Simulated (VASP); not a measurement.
# WSe2 in VASP: single point with PBEsol+D4

Aim: the single point of WSe2 with PBEsol+D4.

Everything below comes from runs of VASP 6.6.1. Logs are shortened: lines on timing, memory, paths and dates and some standing lists are left out, and cuts for length are marked.

## 1. The cell of the first run

The cell holds a slab with vacuum, 3 atoms: a = 3.356 Å, b = 3.356 Å, c = 21.560 Å, α = 90.00°, β = 90.00°, γ = 120.00°.

## 2. Single point, PBEsol+D4

INCAR

```
SYSTEM = WSe2
  ALGO = Normal
  DIPOL = 0.5 0.5 0.426
  EDIFF = 1E-6
  ENCUT = 400
  GGA = PS
  GGA_COMPAT = .False.
  IDIPOL = 3
  ISIF = 2
  ISMEAR = 0
  IVDW = 13
  LASPH = .True.
  LCHARG = .True.
  LDIPOL = .True.
  LELF = .True.
  LREAL = .False.
  LVACPOTAV = .True.
  LVHAR = .True.
  LWAVE = .False.
  NBANDS = 20
  NELM = 120
  NELMDL = -8
  PREC = Accurate
  SIGMA = 0.04
```

KPOINTS

```
k-points
0
Gamma
  12 12 1
  0 0 0
```

POSCAR

```
WSe2
1.0
    3.3562574166      0.0000000000      0.0000000000
   -1.6781287083      2.9066041844      0.0000000000
    0.0000000000      0.0000000000     21.5600000000
Se W
2 1
Direct
    0.6666666667      0.3333333333      0.3502671930
    0.6666666667      0.3333333333      0.5022676583
    0.3333333333      0.6666666667      0.4262646909
```

Potentials or basis: VASP PAW PBE potentials, release 64 (Se, W_sv).

On the command line:

```console
> cat potpaw_PBE.64/Se/POTCAR potpaw_PBE.64/W_sv/POTCAR > POTCAR
> mpirun -np 1 vasp_std > vasp.out
```

OUTCAR:

```text
SYSTEM = WSe2
   EDIFF = 1E-6
   ENCUT = 400
   GGA = PS
   ISIF = 2
   ISMEAR = 0
   IVDW = 13
   LASPH = .True.
   LREAL = .False.
   NELM = 120
   NELMDL = -8
   PREC = Accurate

 ion  position               nearest neighbor table
   1  0.667  0.333  0.350-   3 2.54   3 2.54   3 2.54
   2  0.667  0.333  0.502-   3 2.54   3 2.54   3 2.54
   3  0.333  0.667  0.426-   1 2.54   1 2.54   1 2.54   2 2.54   2 2.54   2 2.54

  LATTYP: Found a hexagonal cell.
 ALAT       =     3.3562574166
 C/A-ratio  =     6.4238219313

  Lattice vectors:

 A1 = (   3.3562574166,   0.0000000000,   0.0000000000)
 A2 = (  -1.6781287083,   2.9066041844,   0.0000000000)
 A3 = (   0.0000000000,   0.0000000000,  21.5600000000)

Analysis of symmetry for initial positions (statically):
=====================================================================
 Subroutine PRICEL returns:
 Original cell was already a primitive cell.

 Routine SETGRP: Setting up the symmetry group for a
 hexagonal supercell.

 Subroutine GETGRP returns: Found 12 space group operations
 (whereof  6 operations were pure point group operations)
 out of a pool of 24 trial point group operations.

The static configuration has the point symmetry C_3v.
 The point group associated with its full space group is D_3h.

Analysis of symmetry for dynamics (positions and initial velocities):
=====================================================================
 Subroutine PRICEL returns:
 Original cell was already a primitive cell.

 Routine SETGRP: Setting up the symmetry group for a
 hexagonal supercell.

 Subroutine GETGRP returns: Found 12 space group operations
 (whereof  6 operations were pure point group operations)
 out of a pool of 24 trial point group operations.

The dynamic configuration has the point symmetry C_3v.
 The point group associated with its full space group is D_3h.

 Subroutine INISYM returns: Found 12 space group operations
 (whereof  6 operations are pure point group operations),
 and found     1 'primitive' translations

----------------------------------------------------------------------------------------

                                     Primitive cell

  volume of cell :     210.3245

  direct lattice vectors                    reciprocal lattice vectors
     3.356257417  0.000000000  0.000000000     0.297950924  0.172022046  0.000000000
    -1.678128708  2.906604184  0.000000000     0.000000000  0.344044093  0.000000000
[... 79 lines left out ...]
   ENCUT  =  400.0 eV  29.40 Ry    5.42 a.u.   5.47  5.47 35.16*2*pi/ulx,y,z
   NELM   =    120;   NELMIN=  2; NELMDL= -8     # of ELM steps
   EDIFF  = 0.1E-05   stopping-criterion for ELM
   LREAL  =      F    real-space projection
[... 7 lines left out ...]
   TEBEG  =    0.0;   TEEND  =   0.0 temperature during run
   PSTRESS=    0.0 pullay stress
   NELECT =      26.0000    total number of electrons
   NUPDOWN=      -1.0000    fix difference up-down
   EMIN   =  10.00;   EMAX   =-10.00  energy-range for DOS
   EFERMI =   0.00;   METHOD = LEGACY
   ISMEAR =     0;   SIGMA  =   0.04  broadening in eV -4-tet -1-fermi 0-gaus
   EFERMI_NEDOS =   21; number of points for ismear=-14 and -15
   IALGO  =     38    algorithm
   IMIX   =      4    mixing-type and parameters
     AMIX     =   0.40;   BMIX     =  1.00
     AMIX_MAG =   1.60;   BMIX_MAG =  1.00
  volume/ion in A,a.u.               =      70.11       473.11
  Fermi-wavevector in a.u.,A,eV,Ry     =   0.815523  1.541114  9.048922  0.665077
  Thomas-Fermi vector in A             =   1.925626
   LORBIT       =      0    0 simple, 1 ext, 2 COOP (PROOUT), +10 PAW based schemes
   GGA     = PS    functional components
   LHFCALC =     F    Hartree Fock is set to
   AEXX    =    0.0000 exact exchange contribution
   IVDW    =    13    specifies the selected vdW correction
   LEPSILON=     F    determine dielectric tensor
   LRPA    =     F    only Hartree local field effects (RPA)
 non-spin polarized calculation
 Gauss-broadening in eV      SIGMA  =   0.04
  energy-cutoff  :      400.00
  volume of cell :      210.32
 maximum number of plane-waves:      3891
 NGX is ok and might be reduce to    24
   NGX = 11   NGY = 11   NGZ = 71

 dipolmoment           0.000000      0.000000      0.000146 electrons x Angstroem

 number of electron      26.0000001 magnetization

 dipolmoment           0.000000      0.000000     -0.000841 electrons x Angstroem

 Free energy of the ion-electron system (eV)
  ---------------------------------------------------
  ext. energy  EPLUGINS =         0.00000000
  ---------------------------------------------------
  free energy    TOTEN  =       -23.17981849 eV

  energy without entropy =      -23.17981849  energy(sigma->0) =      -23.17981849

 E-fermi :  -1.8638     XC(G=0):  -3.6610

 val. band max:       -2.0661032975   @ k =   0.3333   0.3333   0.0000
 cond. band min:      -0.7048060941   @ k =   0.3333   0.3333   0.0000
 fundamental gap:      1.3612972034
 Fermi energy:        -1.8638157338

 k-point     1 :       0.0000    0.0000    0.0000
  band No.  band energies     occupation
      1     -76.0738      2.00000
      2     -40.2797      2.00000
      3     -40.2125      2.00000
      4     -40.2125      2.00000
      5     -16.7164      2.00000
      6     -15.3695      2.00000
[... 426 lines left out ...]
     19       4.2493      0.00000
     20       6.6652      0.00000

------------------------ aborting loop because EDIFF is reached ----------------------------------------

  DFT-D4 for vdW energy calculation

  Edisp (eV):   -0.54935

  FORCE on cell =-STRESS in cart. coord.  units (eV):
  Direction    XX          YY          ZZ          XY          YZ          ZX
  --------------------------------------------------------------------------------------
  -------------------------------------------------------------------------------------
  Total      -2.60084    -2.60084     0.15426     0.00000     0.00000     0.00000
  in kB     -19.81229   -19.81229     1.17508     0.00000     0.00000     0.00000
  external pressure =      -12.82 kB  Pullay stress =        0.00 kB

 VOLUME and BASIS-vectors are now :
 -----------------------------------------------------------------------------
  energy-cutoff  :      400.00
  volume of cell :      210.32
      direct lattice vectors                 reciprocal lattice vectors
     3.356257417  0.000000000  0.000000000     0.297950924  0.172022046  0.000000000
    -1.678128708  2.906604184  0.000000000     0.000000000  0.344044093  0.000000000
     0.000000000  0.000000000 21.560000000     0.000000000  0.000000000  0.046382189

 POSITION                                       TOTAL-FORCE (eV/Angst)
 -----------------------------------------------------------------------------------
      1.67813      0.96887      7.55176         0.000000      0.000000     -0.054362
      1.67813      0.96887     10.82889         0.000000      0.000000      0.054362
     -0.00000      1.93774      9.19027        -0.000000     -0.000000      0.000000
 -----------------------------------------------------------------------------------
    total drift:                                0.000000     -0.000000     -0.093869

  FREE ENERGIE OF THE ION-ELECTRON SYSTEM (eV)
  ---------------------------------------------------
  free  energy   TOTEN  =       -23.7291644080 eV

  energy  without entropy=      -23.7291644080  energy(sigma->0) =      -23.72916441

 vacuum level on the upper side and lower side of the slab         3.192         3.208
```

stdout:

```text
POSCAR found type information on POSCAR SeW
 POSCAR found :  2 types and       3 ions
 scaLAPACK will be used
 -----------------------------------------------------------------------------
|                                                                             |
[... 23 lines left out ...]
|     field-free region was found. Please increase the size of  your cell     |
|     in the dimension of the dipole correction to obtain accurate            |
|     workfunction values.                                                    |
|                                                                             |
 -----------------------------------------------------------------------------
```

Run time: 2.8 min. Hardware: 1 thread of Intel Xeon 8259CL, shared host; peak memory 0.29 GiB.

What came out:

```yaml
Free_energy: -23.7292 eV
Largest_force: 0.054 eV/Å
Band_gap_on_the_k_mesh: 1.36 eV
Dispersion_energy_per_atom: -0.183 eV
```

Forces in eV/Å, atoms in the order of the input:
```
Se   0.000  0.000 -0.054
Se   0.000  0.000  0.054
W    0.000  0.000  0.000
```

Levels at points of the mesh, in eV from the valence-band top:
| k point | band 9 | band 10 | band 11 | band 12 | band 13 | band 14 | band 15 | band 16 | band 17 | band 18 |
| --- | --- | --- | --- | --- | --- | --- | --- | --- | --- | --- |
| (0.00, 0.00, 0.00) | -2.51 | -1.89 | -1.37 | -1.37 | -0.08 | 2.87 | 2.87 | 3.13 | 3.13 | 4.27 |
| (0.50, 0.00, 0.00) | -4.11 | -3.05 | -1.90 | -1.07 | -0.91 | 2.22 | 2.63 | 3.73 | 4.33 | 4.46 |

Caveat: the PAW data sets were made with another functional, which shifts forces and pressure a little; spin-orbit coupling is left out, which moves the levels of the heavy elements.
